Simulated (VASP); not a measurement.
# Rh (P6_3/mmc) in VASP: further runs

The runs below take Rh through relaxation of cell and atoms, with r2SCAN.

Program: VASP 6.6.1. These are calculated values, not measurements. Logs are shortened: lines on timing, memory, paths and dates and some standing lists are left out, and cuts for length are marked.

### Step 1. The cell of the first run

The structure is hexagonal, space group P6_3/mmc (No. 194). The conventional cell has a = 2.692 Å, b = 2.692 Å, c = 8.798 Å, α = 90.00°, β = 90.00°, γ = 120.00°. Rh (site symmetry -3m) has 12 Rh at 2.69 Å within 3.5 Å. Within 3.5 Å of Rh (site symmetry -6m2) lie 12 Rh at 2.69 Å.

This isn't the form of Rh at room conditions, which is fcc.

### Step 2. Relaxation of cell and atoms, r2SCAN, target pressure 2 GPa, at which the enthalpy is minimised

Input file POSCAR:

```
Rh
1.0
    2.6917450000      0.0000000000      0.0000000000
   -1.3458720000      2.3311190000      0.0000000000
    0.0000000000      0.0000000000      8.7980700000
Rh
4
Direct
    0.0000000000      0.0000000000      0.0000000000
    0.3333333333      0.6666666667      0.2500000000
    0.0000000000      0.0000000000      0.5000000000
    0.6666666667      0.3333333333      0.7500000000
```

Input file INCAR.step1:

```
SYSTEM = Rh
ALGO     = Normal         ! electronic algorithm
EDIFF    = 1E-4           ! SCF threshold, eV
ENCUT    = 600            ! plane-wave cutoff, eV
GGA      = PE             ! functional
ISMEAR   = 1              ! smearing method
LASPH    = .True.         ! aspherical terms in the spheres
LCHARG   = .False.        ! write CHGCAR
LREAL    = .False.        ! projectors in reciprocal space
LWAVE    = .True.         ! write WAVECAR
NELM     = 100            ! most SCF steps
PREC     = Accurate       ! precision mode
SIGMA    = 0.3            ! smearing width, eV
```

Input file INCAR.step2:

```
SYSTEM = Rh
ALGO     = Normal         ! electronic algorithm
EDIFF    = 1E-6           ! SCF threshold, eV
EDIFFG   = -0.01          ! ionic threshold
ENCUT    = 600            ! plane-wave cutoff, eV
IBRION   = 2              ! ionic algorithm
ISIF     = 3              ! what is computed and relaxed
ISMEAR   = 1              ! smearing method
ISTART   = 1            
LASPH    = .True.         ! aspherical terms in the spheres
LCHARG   = .False.        ! write CHGCAR
LMIXTAU  = .True.       
LREAL    = .False.        ! projectors in reciprocal space
LWAVE    = .False.        ! write WAVECAR
METAGGA  = R2SCAN         ! meta-GGA
NELM     = 100            ! most SCF steps
NSW      = 80             ! ionic steps
PREC     = Accurate       ! precision mode
PSTRESS  = 20.0         
SIGMA    = 0.3            ! smearing width, eV
```

Input file KPOINTS:

```
k-points
0
Gamma
  7 7 2
  0 0 0
```

Potentials or basis: VASP PAW PBE potentials, release 64 (Rh_pv).

Started as:

```bash
$ cat potpaw_PBE.64/Rh_pv/POTCAR > POTCAR
$ cp INCAR.step1 INCAR
$ mpirun -np 1 vasp_std > vasp.out
$ cp INCAR.step2 INCAR
$ mpirun -np 1 vasp_std > vasp.out
```

OUTCAR:

```text
SYSTEM = Rh
   EDIFF = 1E-6
   EDIFFG = -0.01
   ENCUT = 600
   IBRION = 2
   ISIF = 3
   ISMEAR = 1
   ISTART = 1
   LASPH = .True.
   LREAL = .False.
   METAGGA = R2SCAN
   NELM = 100
   NSW = 80
   PREC = Accurate
   PSTRESS = 20.0

 ion  position               nearest neighbor table
   1  0.000  0.000  0.000-   2 2.69   4 2.69   4 2.69   2 2.69   4 2.69   2 2.69
   2  0.333  0.667  0.250-   1 2.69   3 2.69   1 2.69   3 2.69   1 2.69   3 2.69
   3  0.000  0.000  0.500-   2 2.69   4 2.69   4 2.69   2 2.69   4 2.69   2 2.69
   4  0.667  0.333  0.750-   1 2.69   3 2.69   1 2.69   3 2.69   1 2.69   3 2.69

  LATTYP: Found a hexagonal cell.
 ALAT       =     2.6917450000
 C/A-ratio  =     3.2685376958

  Lattice vectors:

 A1 = (   2.6917450000,   0.0000000000,   0.0000000000)
 A2 = (  -1.3458720000,   2.3311190000,   0.0000000000)
 A3 = (   0.0000000000,   0.0000000000,   8.7980700000)

Analysis of symmetry for initial positions (statically):
=====================================================================
 Subroutine PRICEL returns:
 Original cell was already a primitive cell.

 Routine SETGRP: Setting up the symmetry group for a
 hexagonal supercell.

 Subroutine GETGRP returns: Found 24 space group operations
 (whereof 12 operations were pure point group operations)
 out of a pool of 24 trial point group operations.

The static configuration has the point symmetry D_3d.
 The point group associated with its full space group is D_6h.

Analysis of symmetry for dynamics (positions and initial velocities):
=====================================================================
 Subroutine PRICEL returns:
 Original cell was already a primitive cell.

 Routine SETGRP: Setting up the symmetry group for a
 hexagonal supercell.

 Subroutine GETGRP returns: Found 24 space group operations
 (whereof 12 operations were pure point group operations)
 out of a pool of 24 trial point group operations.

The dynamic configuration has the point symmetry D_3d.
 The point group associated with its full space group is D_6h.

 Subroutine INISYM returns: Found 24 space group operations
 (whereof 12 operations are pure point group operations),
 and found     1 'primitive' translations

----------------------------------------------------------------------------------------

                                     Primitive cell

  volume of cell :      55.2059

  direct lattice vectors                    reciprocal lattice vectors
     2.691745000  0.000000000  0.000000000     0.371506216  0.214489185  0.000000000
    -1.345872000  2.331119000  0.000000000     0.000000000  0.428978529  0.000000000
     0.000000000  0.000000000  8.798070000     0.000000000  0.000000000  0.113661292

  length of vectors
     2.691745000  2.691744273  8.798070000     0.428978413  0.428978529  0.113661292

  position of ions in fractional coordinates (direct lattice)
     0.000000000  0.000000000  0.000000000
     0.333333333  0.666666667  0.250000000
     0.000000000  0.000000000  0.500000000
     0.666666667  0.333333333  0.750000000

  ion indices of the primitive-cell ions
   primitive index   ion index
                 1           1
                 2           2
                 3           3
                 4           4

----------------------------------------------------------------------------------------

 KPOINTS: k-points

Automatic generation of k-mesh.
 Grid dimensions read from file:
 generate k-points for:    7    7    2

 Generating k-lattice:

  Cartesian coordinates                     Fractional coordinates (reciprocal lattice)
     0.053072317  0.030641312  0.000000000     0.142857143 -0.000000000  0.000000000
     0.000000000  0.061282647  0.000000000     0.000000000  0.142857143  0.000000000
     0.000000000  0.000000000  0.056830646     0.000000000  0.000000000  0.500000000

  Length of vectors
     0.061282630  0.061282647  0.056830646

  Shift w.r.t. Gamma in fractional coordinates (k-lattice)
     0.000000000  0.000000000  0.000000000

 Subroutine IBZKPT returns following result:
[... 43 lines left out ...]
  Thomas-Fermi vector in A             =   2.766425
   LORBIT       =      0    0 simple, 1 ext, 2 COOP (PROOUT), +10 PAW based schemes
   METAGGA = R2SCAN    functional components
   LHFCALC =     F    Hartree Fock is set to
   AEXX    =    0.0000 exact exchange contribution
   IVDW    =     0    specifies the selected vdW correction
   LEPSILON=     F    determine dielectric tensor
   LRPA    =     F    only Hartree local field effects (RPA)
 conjugate gradient relaxation of ions
 non-spin polarized calculation
 Methfessel and Paxton  Order N= 1 SIGMA  =   0.30
  energy-cutoff  :      600.00
  volume of cell :       55.21
 maximum number of plane-waves:      1895
 NGX is ok and might be reduce to    24

--------------------------------------- Ionic step        1  -------------------------------------------

 number of electron      59.9999981 magnetization

 Free energy of the ion-electron system (eV)
  ---------------------------------------------------
  ext. energy  EPLUGINS =         0.00000000
  ---------------------------------------------------
  free energy    TOTEN  =       -96.57646641 eV

  energy without entropy =      -96.58458064  energy(sigma->0) =      -96.57917115

------------------------ aborting loop because EDIFF is reached ----------------------------------------

  FORCE on cell =-STRESS in cart. coord.  units (eV):
  Direction    XX          YY          ZZ          XY          YZ          ZX
  --------------------------------------------------------------------------------------
  -------------------------------------------------------------------------------------
  Total       -0.7584471     -0.7584467      0.9444834     -0.0000002      0.0000000      0.0000000
  in kB      -22.0115236    -22.0115132     27.4106373     -0.0000047      0.0000000      0.0000000
  external PRESSURE =     -25.5374665 kB  Pullay stress =      20.0000000 kB

 VOLUME and BASIS-vectors are now :
 -----------------------------------------------------------------------------
  energy-cutoff  :      600.00
  volume of cell :       55.21
      direct lattice vectors                 reciprocal lattice vectors
     2.691745000  0.000000000  0.000000000     0.371506216  0.214489185  0.000000000
    -1.345872000  2.331119000  0.000000000     0.000000000  0.428978529  0.000000000
     0.000000000  0.000000000  8.798070000     0.000000000  0.000000000  0.113661292
[... 130 lines left out ...]
  FREE ENERGIE OF THE ION-ELECTRON SYSTEM (eV)
  ---------------------------------------------------
  free  energy   TOTEN  =       -96.5823954783 eV

  energy  without entropy=      -96.5931775184  energy(sigma->0) =      -96.58598949

  enthalpy is  TOTEN    =       -95.8976420220 eV   P V=        0.6847534563

--------------------------------------- Ionic step        5  -------------------------------------------

 number of electron      59.9999996 magnetization

 Free energy of the ion-electron system (eV)
  ---------------------------------------------------
  ext. energy  EPLUGINS =         0.00000000
  ---------------------------------------------------
  free energy    TOTEN  =       -96.58193004 eV

  energy without entropy =      -96.59240273  energy(sigma->0) =      -96.58542093

 E-fermi :  11.8953     XC(G=0): -15.2347

 val. band max:       11.8651467030   @ k =   0.1429   0.1429   0.0000
 cond. band min:      11.9364040588   @ k =   0.1429   0.0000   0.0000
 fundamental gap:      0.0712573557
 Fermi energy:        11.8952828823

 k-point     1 :       0.0000    0.0000    0.0000
  band No.  band energies     occupation
      1     -36.7058      2.00000
      2     -36.3490      2.00000
      3     -36.3015      2.00000
      4     -36.0540      2.00000
      5     -36.0540      2.00000
      6     -36.0228      2.00000
[... 635 lines left out ...]
 POSITION                                       TOTAL-FORCE (eV/Angst)
 -----------------------------------------------------------------------------------
     -0.00000     -0.00000      0.00000         0.000000      0.000000     -0.000000
      0.00000      1.54269      2.21218        -0.000000      0.000000      0.000000
     -0.00000     -0.00000      4.42435         0.000000      0.000000     -0.000000
      1.33601      0.77135      6.63653        -0.000000     -0.000000      0.000000
 -----------------------------------------------------------------------------------
    total drift:                               -0.000000      0.000000      0.000000

  FREE ENERGIE OF THE ION-ELECTRON SYSTEM (eV)
  ---------------------------------------------------
  free  energy   TOTEN  =       -96.5819300389 eV

  energy  without entropy=      -96.5924027257  energy(sigma->0) =      -96.58542093

  enthalpy is  TOTEN    =       -95.8989489849 eV   P V=        0.6829810540

 reached required accuracy - stopping structural energy minimisation
```

It took 34 min on 1 thread of Intel Xeon 8259CL, shared host; peak memory 0.2 GiB.

What came out:

```
Free energy                                                : -96.5819 eV
Relaxed volume                                             : 13.68 Å³/atom
Relaxed cell                                               : a = 2.672 Å, b = 2.672 Å, c = 8.849 Å, α = 90.00°, β = 90.00°, γ = 120.00°
Space group after relaxing (to 0.1 Å)                      : P6_3/mmc (No. 194)
Energy change on relaxing (the run minimises the enthalpy) : -1.4 meV/atom
Ionic steps                                                : 5
Pressure after relaxing                                    : 2.0 GPa
Band gap on the k mesh                                     : zero (bands 30 and 31 overlap by 1.81 eV)
```

Step by step:
| step | energy change (eV) | largest force (eV/Å) | pressure (GPa) | volume (Å³) |
| --- | --- | --- | --- | --- |
| 1 | 0.0000 | 0.0000 | -0.55 | 55.21 |
| 2 | 0.0408 | 0.0000 | 9.26 | 53.46 |
| 3 | -0.0017 | 0.0000 | 2.87 | 54.55 |
| 4 | -0.0059 | 0.0000 | 1.29 | 54.85 |
| 5 | -0.0055 | 0.0000 | 2.01 | 54.71 |

Final structure:
```
CELL_PARAMETERS angstrom
2.67202 0.00000 0.00000
-1.33601 2.31404 0.00000
0.00000 0.00000 8.84871
ATOMIC_POSITIONS crystal
Rh 0.00000 0.00000 0.00000
Rh 0.33333 0.66667 0.25000
Rh 0.00000 0.00000 0.50000
Rh 0.66667 0.33333 0.75000
```

Levels at points of the mesh, in eV from the Fermi level:
```csv
k point,band 29,band 30,band 31,band 32,band 33,band 34
"(0.00, 0.00, 0.00)",-1.51,-0.90,-0.90,-0.40,-0.40,0.39
"(0.00, 0.00, 0.50)",-1.21,-1.21,-1.19,-1.19,0.04,0.04
```

Caveat: the k points lie up to 0.39 Å⁻¹ apart in the final cell, too coarse for converged energies and pressures of a metal; the cell is relaxed towards a set pressure, so the run minimises the enthalpy, not the energy; the highest band is partly filled, so the run has too few bands; the PAW data sets were made with another functional, which shifts forces and pressure a little.

### Step 3. Relaxation of cell and atoms, r2SCAN, target pressure 5 GPa, at which the enthalpy is minimised

POSCAR is that of step 2.

Input file INCAR.step1:

```
SYSTEM = Rh
ALGO = Normal
EDIFF = 1E-4
ENCUT = 600
GGA = PE
ISMEAR = 1
LASPH = .True.
LCHARG = .False.
LREAL = .False.
LWAVE = .True.
NELM = 60
PREC = Accurate
SIGMA = 0.3
```

Input file INCAR.step2:

```
SYSTEM = Rh
ALGO = Normal
EDIFF = 1E-6
EDIFFG = -0.01
ENCUT = 600
IBRION = 2
ISIF = 3
ISMEAR = 1
ISTART = 1
LASPH = .True.
LCHARG = .False.
LMIXTAU = .True.
LREAL = .False.
LWAVE = .False.
METAGGA = R2SCAN
NELM = 60
NSW = 80
PREC = Accurate
PSTRESS = 50.0
SIGMA = 0.3
```

KPOINTS is that of step 2.

Potentials or basis: VASP PAW PBE potentials, release 64 (Rh_pv).

Started as:

```bash
$ cat potpaw_PBE.64/Rh_pv/POTCAR > POTCAR
$ cp INCAR.step1 INCAR
$ mpirun -np 1 vasp_std > vasp.out
$ cp INCAR.step2 INCAR
$ mpirun -np 1 vasp_std > vasp.out
```

Wall time 37 min (1 thread of Intel Xeon 8259CL, shared host); peak memory 0.2 GiB.

The run converged. Its results:

| Property | Result |
| --- | --- |
| Free energy | -96.5698 eV |
| Relaxed volume | 13.54 Å³/atom |
| Relaxed cell | a = 2.663 Å, b = 2.663 Å, c = 8.818 Å, α = 90.00°, β = 90.00°, γ = 120.00° |
| Space group after relaxing (to 0.1 Å) | P6_3/mmc (No. 194) |
| Energy change on relaxing (the run minimises the enthalpy) | +1.7 meV/atom |
| Ionic steps | 6 |
| Pressure after relaxing | 5.1 GPa |
| Band gap on the k mesh | zero (bands 30 and 31 overlap by 1.84 eV) |

The path:
```csv
step,energy change (eV),largest force (eV/Å),pressure (GPa),volume (Å³)
1,0.0000,0.0000,-0.55,55.21
2,0.2388,0.0000,23.04,51.46
3,0.0110,0.0000,5.43,54.09
4,0.0117,0.0000,5.55,54.07
5,0.0059,0.0000,4.80,54.21
6,0.0067,0.0000,5.06,54.16
```

Final structure:
```yaml
crystal:
  lattice:
    - [2.66311, 0.00000, 0.00000]
    - [-1.33155, 2.30632, 0.00000]
    - [0.00000, 0.00000, 8.81773]
  atoms:
    - { symbol: Rh, position: [0.00000, 0.00000, 0.00000] }
    - { symbol: Rh, position: [0.33333, 0.66667, 0.25000] }
    - { symbol: Rh, position: [0.00000, 0.00000, 0.50000] }
    - { symbol: Rh, position: [0.66667, 0.33333, 0.75000] }
```

Levels at points of the mesh, in eV from the Fermi level:
```
           k point  band 29  band 30  band 31  band 32  band 33  band 34
(0.00, 0.00, 0.00)    -1.54    -0.92    -0.92    -0.40    -0.40     0.40
(0.00, 0.00, 0.50)    -1.23    -1.23    -1.22    -1.22     0.04     0.04
```

Caveat: the k points lie up to 0.39 Å⁻¹ apart in the final cell, too coarse for converged energies and pressures of a metal; the cell is relaxed towards a set pressure, so the run minimises the enthalpy, not the energy; the highest band is partly filled, so the run has too few bands; the PAW data sets were made with another functional, which shifts forces and pressure a little.

### Step 4. Relaxation of cell and atoms, r2SCAN, target pressure 10 GPa, at which the enthalpy is minimised

POSCAR is that of step 3.

Input file INCAR.step1:

```
SYSTEM = Rh
ALGO     = Normal         ! electronic algorithm
EDIFF    = 1E-4           ! SCF threshold, eV
ENCUT    = 600            ! plane-wave cutoff, eV
GGA      = PE             ! functional
ISMEAR   = 1              ! smearing method
LASPH    = .TRUE.         ! aspherical terms in the spheres
LCHARG   = .FALSE.        ! write CHGCAR
LREAL    = .FALSE.        ! projectors in reciprocal space
LWAVE    = .TRUE.         ! write WAVECAR
NELM     = 80             ! most SCF steps
PREC     = Accurate       ! precision mode
SIGMA    = 0.3            ! smearing width, eV
```

Input file INCAR.step2:

```
SYSTEM = Rh
ALGO     = Normal         ! electronic algorithm
EDIFF    = 1E-6           ! SCF threshold, eV
EDIFFG   = -0.01          ! ionic threshold
ENCUT    = 600            ! plane-wave cutoff, eV
IBRION   = 2              ! ionic algorithm
ISIF     = 3              ! what is computed and relaxed
ISMEAR   = 1              ! smearing method
ISTART   = 1            
LASPH    = .TRUE.         ! aspherical terms in the spheres
LCHARG   = .FALSE.        ! write CHGCAR
LMIXTAU  = .TRUE.       
LREAL    = .FALSE.        ! projectors in reciprocal space
LWAVE    = .FALSE.        ! write WAVECAR
METAGGA  = R2SCAN         ! meta-GGA
NELM     = 80             ! most SCF steps
NSW      = 80             ! ionic steps
PREC     = Accurate       ! precision mode
PSTRESS  = 100.0        
SIGMA    = 0.3            ! smearing width, eV
```

Input file KPOINTS:

```
k-points
0
G
  7 7 2
  0 0 0
```

Started as:

```bash
$ cat potpaw_PBE.64/Rh_pv/POTCAR > POTCAR
$ cp INCAR.step1 INCAR
$ mpirun -np 1 vasp_std > vasp.out
$ cp INCAR.step2 INCAR
$ mpirun -np 1 vasp_std > vasp.out
```

Run time: 46 min. Hardware: 1 thread of Intel Xeon 8259CL, shared host; peak memory 0.2 GiB.

Results (log left out):

```
Free energy                                                : -96.5314 eV
Relaxed volume                                             : 13.33 Å³/atom
Relaxed cell                                               : a = 2.650 Å, b = 2.650 Å, c = 8.771 Å, α = 90.00°, β = 90.00°, γ = 120.00°
Space group after relaxing (to 0.1 Å)                      : P6_3/mmc (No. 194)
Energy change on relaxing (the run minimises the enthalpy) : +11.3 meV/atom
Ionic steps                                                : 6
Pressure after relaxing                                    : 10.0 GPa
Band gap on the k mesh                                     : zero (bands 30 and 31 overlap by 1.88 eV)
```

Step by step:
| step | energy change (eV) | largest force (eV/Å) | pressure (GPa) | volume (Å³) |
| --- | --- | --- | --- | --- |
| 1 | 0.0000 | 0.0000 | -0.55 | 55.21 |
| 2 | 0.9800 | 0.0000 | 52.60 | 48.25 |
| 3 | 0.0465 | 0.0000 | 9.85 | 53.35 |
| 4 | 0.0503 | 0.0000 | 10.29 | 53.29 |
| 5 | 0.0443 | 0.0000 | 9.84 | 53.36 |
| 6 | 0.0451 | 0.0000 | 9.97 | 53.33 |

Final structure:
```xyz
4
Lattice="2.6498 0.0000 0.0000 -1.3249 2.2948 0.0000 0.0000 0.0000 8.7708" Properties=species:S:1:pos:R:3 pbc="T T T"
Rh    0.0000    0.0000    0.0000
Rh    0.0000    1.5299    2.1927
Rh    0.0000    0.0000    4.3854
Rh    1.3249    0.7649    6.5781
```

Levels at points of the mesh, in eV from the Fermi level:
```tsv
k point	band 29	band 30	band 31	band 32	band 33	band 34
(0.00, 0.00, 0.00)	-1.58	-0.94	-0.94	-0.41	-0.41	0.41
(0.00, 0.00, 0.50)	-1.26	-1.26	-1.25	-1.25	0.05	0.05
```

Caveat: the k points lie up to 0.39 Å⁻¹ apart in the final cell, too coarse for converged energies and pressures of a metal; the cell is relaxed towards a set pressure, so the run minimises the enthalpy, not the energy; the highest band is partly filled, so the run has too few bands; the PAW data sets were made with another functional, which shifts forces and pressure a little.

### Step 5. The runs side by side

```csv
cell,gap on the mesh (eV),pressure (GPa)
relaxed to 2 GPa,none,2.0
relaxed to 5 GPa,none,5.1
relaxed to 10 GPa,none,10.0
```

Alike in all rows: task relaxation of cell and atoms; level r2SCAN; potentials or basis VASP PAW PBE potentials, release 64 (Rh_pv); no spin polarisation; k mesh 7 × 7 × 2; cutoff (eV) 600; smearing methfessel-paxton 0.3 eV.

Caveats: all runs use coarse meshes; the cell is relaxed towards a set pressure, so the run minimises the enthalpy, not the energy; the highest band is partly filled, so the run has too few bands; the PAW data sets were made with another functional, which shifts forces and pressure a little.

Absolute energies hang on the potentials; compare differences alone.

The gap in the log of VASP goes by the Fermi energy; the results here count the filled bands.